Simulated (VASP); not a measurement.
# La2FeCo2C (Immm) in VASP: single point with PBE

Aim: the single point of La2FeCo2C with PBE.

Everything below comes from runs of VASP 6.6.1. Logs are shortened: lines on timing, memory, paths and dates and some standing lists are left out, and cuts for length are marked.

### 1 The cell of the first run

The structure is orthorhombic, space group Immm (No. 71). Conventional cell: a = 4.075 Å, b = 5.948 Å, c = 8.946 Å, α = 90.00°, β = 90.00°, γ = 90.00°. La (site symmetry mm2) has 2 C at 2.67 Å and 6 Co at 3.00 to 3.20 Å and 4 Fe at 3.42 to 3.44 Å and 1 La at 3.46 Å within 3.5 Å. Co (site symmetry m2m) has 1 C at 1.76 Å and 2 Fe at 2.37 Å and 1 Co at 2.42 Å within 2.5 Å. Within 3.1 Å of Fe (site symmetry mmm) lie 4 Co at 2.37 Å. C (site symmetry mmm) has 2 Co at 1.76 Å within 2.3 Å.

### 2 Single point, PBE

File INCAR:

```
PREC = Accurate
ENCUT = 1300
EDIFF = 1E-6
ISMEAR = 0
SIGMA = 0.0121
LREAL = F
LASPH = T
NELM = 200
ALGO = Normal
ISIF = 2
LWAVE = F
LCHARG = F
GGA = PE
NBANDS = 47
GGA_COMPAT = F
LMAXMIX = 6
```

File KPOINTS:

```
Automatic mesh
0
Gamma
  5 5 5
```

File POSCAR:

```
La2FeCo2C
1.0
   -2.0373046678      2.9738106400      4.4727542349
    4.0746093355      0.0000000000      0.0000000000
    2.0373046678      2.9738106400     -4.4727542349
La Co Fe C
2 2 1 1
Direct
    0.3065386164      0.8065386164      0.6934613836
    0.6934613836      0.1934613836      0.3065386164
    0.7964673142      0.5000000000      0.7964673142
    0.2035326858      0.5000000000      0.2035326858
    0.0000000000      0.0000000000      0.0000000000
    0.5000000000      0.5000000000      0.5000000000
```

Potentials or basis: VASP PAW PBE potentials, release 64 (La, Co_sv, Fe_sv, C_h).

Launch:

```
$ cat potpaw_PBE.64/La/POTCAR potpaw_PBE.64/Co_sv/POTCAR potpaw_PBE.64/Fe_sv/POTCAR potpaw_PBE.64/C_h/POTCAR > POTCAR
$ mpirun -np 1 vasp_std > vasp.out
```

OUTCAR:

```text
PREC = Accurate
   ENCUT = 1300
   EDIFF = 1E-6
   ISMEAR = 0
   LREAL = F
   LASPH = T
   NELM = 200
   ISIF = 2
   GGA = PE

 ion  position               nearest neighbor table
   1  0.307  0.807  0.693-   4 3.00   3 3.00   2 3.46
   2  0.693  0.193  0.307-   4 3.00   3 3.00   1 3.46
   3  0.796  0.500  0.796-   6 1.76   5 2.37   5 2.37   4 2.42   1 3.00   2 3.00
   4  0.204  0.500  0.204-   6 1.76   5 2.37   5 2.37   3 2.42   1 3.00   2 3.00
   5  0.000  0.000  0.000-   3 2.37   4 2.37   3 2.37   4 2.37
   6  0.500  0.500  0.500-   3 1.76   4 1.76

  LATTYP: Found a body centered orthorhombic cell.
 ALAT       =     4.0746093355
 B/A-ratio  =     1.4596789018
 C/A-ratio  =     2.1954272749

  Lattice vectors:

 A1 = (  -2.0373046678,   2.9738106400,   4.4727542349)
 A2 = (   2.0373046677,  -2.9738106400,   4.4727542349)
 A3 = (   2.0373046678,   2.9738106400,  -4.4727542349)

Analysis of symmetry for initial positions (statically):
=====================================================================
 Subroutine PRICEL returns:
 Original cell was already a primitive cell.

 Routine SETGRP: Setting up the symmetry group for a
 body centered orthorhombic supercell.

 Subroutine GETGRP returns: Found  8 space group operations
 (whereof  8 operations were pure point group operations)
 out of a pool of  8 trial point group operations.

The static configuration has the point symmetry D_2h.

Analysis of symmetry for dynamics (positions and initial velocities):
=====================================================================
 Subroutine PRICEL returns:
 Original cell was already a primitive cell.

 Routine SETGRP: Setting up the symmetry group for a
 body centered orthorhombic supercell.

 Subroutine GETGRP returns: Found  8 space group operations
 (whereof  8 operations were pure point group operations)
 out of a pool of  8 trial point group operations.

The dynamic configuration has the point symmetry D_2h.

 Subroutine INISYM returns: Found  8 space group operations
 (whereof  8 operations are pure point group operations),
 and found     1 'primitive' translations

----------------------------------------------------------------------------------------

                                     Primitive cell

  volume of cell :     108.3938

  direct lattice vectors                    reciprocal lattice vectors
    -2.037304668  2.973810640  4.472754235     0.000000000  0.168134444  0.111787944
     4.074609335  0.000000000  0.000000000     0.245422301  0.000000000  0.111787944
     2.037304668  2.973810640 -4.472754235     0.000000000  0.168134444 -0.111787944

  length of vectors
     5.744535706  4.074609335  5.744535706     0.201905265  0.269682499  0.201905265

  position of ions in fractional coordinates (direct lattice)
     0.306538616  0.806538616  0.693461384
     0.693461384  0.193461384  0.306538616
     0.796467314  0.500000000  0.796467314
     0.203532686  0.500000000  0.203532686
     0.000000000  0.000000000  0.000000000
     0.500000000  0.500000000  0.500000000

  ion indices of the primitive-cell ions
   primitive index   ion index
                 1           1
                 2           2
                 3           3
                 4           4
                 5           5
                 6           6

----------------------------------------------------------------------------------------

 KPOINTS: Automatic mesh

Automatic generation of k-mesh.
 Grid dimensions read from file:
 generate k-points for:    5    5    5

 Generating k-lattice:

  Cartesian coordinates                     Fractional coordinates (reciprocal lattice)
     0.000000000  0.033626889  0.022357589     0.200000000  0.000000000  0.000000000
     0.049084460  0.000000000  0.022357589     0.000000000  0.200000000  0.000000000
     0.000000000  0.033626889 -0.022357589     0.000000000  0.000000000  0.200000000

  Length of vectors
     0.040381053  0.053936500  0.040381053

  Shift w.r.t. Gamma in fractional coordinates (k-lattice)
     0.000000000  0.000000000  0.000000000

 Subroutine IBZKPT returns following result:
 ===========================================

 Found     27 irreducible k-points:

 Following reciprocal coordinates:
            Coordinates               Weight
  0.000000  0.000000  0.000000      1.000000
  0.200000  0.000000 -0.000000      4.000000
  0.400000  0.000000 -0.000000      4.000000
  0.000000  0.200000  0.000000      4.000000
  0.200000  0.200000  0.000000      8.000000
  0.400000  0.200000  0.000000      8.000000
[... 16 lines left out ...]
 -0.400000 -0.200000  0.200000      8.000000
 -0.200000 -0.200000  0.200000      4.000000
 [... further k-points ...]
   k-points           NKPTS =     27   k-points in BZ     NKDIM =     27   number of bands    NBANDS=     47
   number of dos      NEDOS =    301   number of ions     NIONS =      6
   total plane-waves  NPLWV = 235200
   dimension x,y,z NGX =    70 NGY =   48 NGZ =   70
   dimension x,y,z NGXF=   140 NGYF=   96 NGZF=  140
   ions per type =               2   2   1   1
   NGX,Y,Z   is equivalent  to a cutoff of  20.26, 19.58, 20.26 a.u.
   NGXF,Y,Z  is equivalent  to a cutoff of  40.52, 39.17, 40.52 a.u.
 SYSTEM =  unknown system
   PREC   = accura    normal or accurate (medium, high low for compatibility)
   ISTART =      0    job   : 0-new  1-cont  2-samecut
   ICHARG =      2    charge: 1-file 2-atom 10-const
   ISPIN  =      1    spin polarized calculation?
   LNONCOLLINEAR =      F non collinear calculations
   LSORBIT =      F    spin-orbit coupling
   LASPH  =      T    aspherical Exc in radial PAW
   ENCUT  = 1300.0 eV  95.55 Ry    9.77 a.u.  16.89 11.98 16.89*2*pi/ulx,y,z
   NELM   =    200;   NELMIN=  2; NELMDL= -5     # of ELM steps
   EDIFF  = 0.1E-05   stopping-criterion for ELM
   LREAL  =      F    real-space projection
   EDIFFG = 0.1E-04   stopping-criterion for IOM
   NSW    =      0    number of steps for IOM
   IBRION =     -1    ionic relax: 0-MD 1-quasi-New 2-CG
   NFREE  =      0    steps in history (QN), initial steepest desc. (CG)
   ISIF   =      2    stress and relaxation
   ISYM   =      2    0-nonsym 1-usesym 2-fastsym
   POTIM  = 0.5000    time-step for ionic-motion
   TEBEG  =    0.0;   TEEND  =   0.0 temperature during run
   PSTRESS=    0.0 pullay stress
   NELECT =      76.0000    total number of electrons
   NUPDOWN=      -1.0000    fix difference up-down
   EMIN   =  10.00;   EMAX   =-10.00  energy-range for DOS
   EFERMI =   0.00;   METHOD = LEGACY
   ISMEAR =     0;   SIGMA  =   0.01  broadening in eV -4-tet -1-fermi 0-gaus
   EFERMI_NEDOS =   21; number of points for ismear=-14 and -15
   IALGO  =     38    algorithm
   IMIX   =      4    mixing-type and parameters
     AMIX     =   0.40;   BMIX     =  1.00
     AMIX_MAG =   1.60;   BMIX_MAG =  1.00
  volume/ion in A,a.u.               =      18.07       121.91
  Fermi-wavevector in a.u.,A,eV,Ry     =   1.454380  2.748380 28.779335  2.115221
  Thomas-Fermi vector in A             =   2.571537
   LORBIT       =      0    0 simple, 1 ext, 2 COOP (PROOUT), +10 PAW based schemes
   GGA     = PE    functional components
   LHFCALC =     F    Hartree Fock is set to
   AEXX    =    0.0000 exact exchange contribution
   IVDW    =     0    specifies the selected vdW correction
   LEPSILON=     F    determine dielectric tensor
   LRPA    =     F    only Hartree local field effects (RPA)
 non-spin polarized calculation
 Gauss-broadening in eV      SIGMA  =   0.01
  energy-cutoff  :     1300.00
  volume of cell :      108.39
 maximum number of plane-waves:     11570
 NGX is ok and might be reduce to    70

 number of electron      76.0000002 magnetization

 Free energy of the ion-electron system (eV)
  ---------------------------------------------------
  ext. energy  EPLUGINS =         0.00000000
  ---------------------------------------------------
  free energy    TOTEN  =       -41.80798221 eV

  energy without entropy =      -41.80775687  energy(sigma->0) =      -41.80786954

 E-fermi :   9.4592     XC(G=0): -11.2441

 val. band max:        9.4534907331   @ k =  -0.2000   0.2000   0.0000
 cond. band min:       9.4770486409   @ k =  -0.4000   0.4000   0.0000
 fundamental gap:      0.0235579078
 Fermi energy:         9.4591630676

 k-point     1 :       0.0000    0.0000    0.0000
  band No.  band energies     occupation
      1     -85.5609      2.00000
      2     -85.5478      2.00000
      3     -77.1350      2.00000
      4     -49.2234      2.00000
      5     -49.1112      2.00000
      6     -48.7262      2.00000
[... 39 lines left out ...]
     46      11.7438      0.00000
     47      11.7647      0.00000

 k-point     2 :       0.2000    0.0000   -0.0000
  band No.  band energies     occupation
      1     -85.5610      2.00000
      2     -85.5478      2.00000
      3     -77.1350      2.00000
      4     -49.2234      2.00000
      5     -49.1111      2.00000
      6     -48.7262      2.00000
[... 39 lines left out ...]
     46      11.5987      0.00000
     47      11.6151      0.00000

 k-point     3 :       0.4000    0.0000   -0.0000
  band No.  band energies     occupation
      1     -85.5610      2.00000
      2     -85.5478      2.00000
      3     -77.1350      2.00000
      4     -49.2236      2.00000
      5     -49.1109      2.00000
      6     -48.7260      2.00000
[... 39 lines left out ...]
     46      11.5616      0.00000
     47      11.6391      0.00000

 k-point     4 :       0.0000    0.2000    0.0000
  band No.  band energies     occupation
      1     -85.5609      2.00000
      2     -85.5478      2.00000
      3     -77.1351      2.00000
      4     -49.2240      2.00000
      5     -49.1111      2.00000
      6     -48.7247      2.00000
[... 939 lines left out ...]
     46      11.2265      0.00000
     47      11.6832      0.00000

 k-point    23 :      -0.4000   -0.2000    0.2000
  band No.  band energies     occupation
      1     -85.5609      2.00000
      2     -85.5478      2.00000
      3     -77.1351      2.00000
      4     -49.2241      2.00000
      5     -49.1110      2.00000
      6     -48.7246      2.00000
[... 39 lines left out ...]
     46      11.6363      0.00000
     47      11.7393      0.00000

 k-point    24 :      -0.2000   -0.2000    0.2000
  band No.  band energies     occupation
      1     -85.5609      2.00000
      2     -85.5478      2.00000
      3     -77.1351      2.00000
      4     -49.2240      2.00000
      5     -49.1111      2.00000
      6     -48.7247      2.00000
[... 39 lines left out ...]
     46      11.6459      0.00000
     47      11.6977      0.00000

 [... further k-points ...]

------------------------ aborting loop because EDIFF is reached ----------------------------------------

  FORCE on cell =-STRESS in cart. coord.  units (eV):
  Direction    XX          YY          ZZ          XY          YZ          ZX
  --------------------------------------------------------------------------------------
  -------------------------------------------------------------------------------------
  Total       -0.1774368     -0.1086248     -0.1318113     -0.0000000      0.0000000      0.0000000
  in kB       -2.6227082     -1.6055923     -1.9483138     -0.0000000      0.0000000      0.0000000
  external PRESSURE =      -2.0588714 kB  Pullay stress =       0.0000000 kB

 VOLUME and BASIS-vectors are now :
 -----------------------------------------------------------------------------
  energy-cutoff  :     1300.00
  volume of cell :      108.39
      direct lattice vectors                 reciprocal lattice vectors
    -2.037304668  2.973810640  4.472754235     0.000000000  0.168134444  0.111787944
     4.074609335  0.000000000  0.000000000     0.245422301  0.000000000  0.111787944
     2.037304668  2.973810640 -4.472754235     0.000000000  0.168134444 -0.111787944

 POSITION                                       TOTAL-FORCE (eV/Angst)
 -----------------------------------------------------------------------------------
      4.07461      2.97381     -1.73061         0.000000      0.000000     -0.002194
     -0.00000      2.97381      1.73061        -0.000000      0.000000      0.002194
      2.03730      4.73709      0.00000        -0.000000      0.019358      0.000000
      2.03730      1.21054      0.00000        -0.000000     -0.019358      0.000000
      0.00000      0.00000      0.00000         0.000000      0.000000      0.000000
      2.03730      2.97381      0.00000        -0.000000      0.000000      0.000000
 -----------------------------------------------------------------------------------
    total drift:                               -0.000000     -0.000000      0.000000

  FREE ENERGIE OF THE ION-ELECTRON SYSTEM (eV)
  ---------------------------------------------------
  free  energy   TOTEN  =       -41.8079822122 eV

  energy  without entropy=      -41.8077568676  energy(sigma->0) =      -41.80786954
```

It took 28 min on 1 thread of Intel Xeon Platinum 8259CL at 2.50GHz (Skylake/Cascade Lake), shared host; peak memory 0.95 GiB.

What came out:

- Free energy: -41.8080 eV
- Pressure: -0.2 GPa
- Largest force: 0.019 eV/Å
- Band gap on the k mesh: zero (bands 38 and 39 overlap by 0.30 eV)

Forces on the atoms (eV/Å):
```
La   0.000  0.000 -0.002
La   0.000  0.000  0.002
Co   0.000  0.019  0.000
Co   0.000 -0.019  0.000
Fe   0.000  0.000  0.000
C    0.000  0.000  0.000
```

Stress tensor (GPa, compression positive):
```
-0.26  0.00  0.00
 0.00 -0.16  0.00
 0.00  0.00 -0.19
```

Levels at points of the mesh, in eV from the Fermi level:
```csv
k point,band 34,band 35,band 36,band 37,band 38,band 39,band 40,band 41,band 42,band 43
"(0.00, 0.00, 0.00)",-1.23,-1.08,-0.96,-0.62,-0.56,-0.08,0.04,0.33,0.65,1.56
```

Caveat: spin-orbit coupling is left out, which moves the levels of the heavy elements; the run has no spin polarisation. Spin polarisation is off, so any magnetic state and its effect on volume and gap are missing.

The gap in the log of VASP goes by the Fermi energy; the results here count the filled bands.